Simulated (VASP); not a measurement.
Runs of VASP 6.6.1 on Au. The structure is that of space group P6_3/mmc (No. 194), or close to it. The cells are those of the table. This isn't the form of Au at room conditions, which is fcc.

```csv
cell,gap on the mesh (eV),pressure (GPa)
"a = 2.813, b = 2.813, c = 4.734 Å, angles 90.0, 90.0, 120.0°, 2 atoms",none,(a)
"a = 2.856, b = 2.856, c = 4.880 Å, angles 90.0, 90.0, 120.0°, 2 atoms",none,3.7
"a = 2.856, b = 2.856, c = 4.734 Å, angles 90.0, 90.0, 120.0°, 2 atoms",none,9.1
"a = 2.813, b = 2.813, c = 4.880 Å, angles 90.0, 90.0, 120.0°, 2 atoms",none,(b)
"a = 2.813, b = 2.813, c = 5.026 Å, angles 90.0, 90.0, 120.0°, 2 atoms",none,4.8
```

Alike in all rows: task single point; level r2SCAN; potentials or basis VASP PAW PBE potentials, release 64 (Au); no spin polarisation; k mesh 18 × 18 × 10; cutoff (eV) 520; smearing gaussian 0.15 eV.

Problem. Estimate the missing entries.

Solution. (a) 15.9; (b) 9.7.

Caveats: the PAW data sets were made with another functional, which shifts forces and pressure a little; spin-orbit coupling is left out, which moves the levels of the heavy elements; the cell stands under pressure (at least some runs); the stress differs along the axes, from 1 to 7 GPa (at least some runs).

A k mesh can miss the band edges, and the runs leave out spin-orbit coupling on Au.

A gap of «none» marks levels without a gap at the run's occupations.

Cost: 5 timed runs behind this (r2SCAN single point; inputs of 2 atoms) took 2.2 to 2.5 min of wall time each (median 2.4 min), on one MPI rank of Intel Xeon 6975P-C (Granite Rapids). Launch command: `mpirun -np 1 vasp_std > vasp.out`. The hosts were shared, so the times are rough.
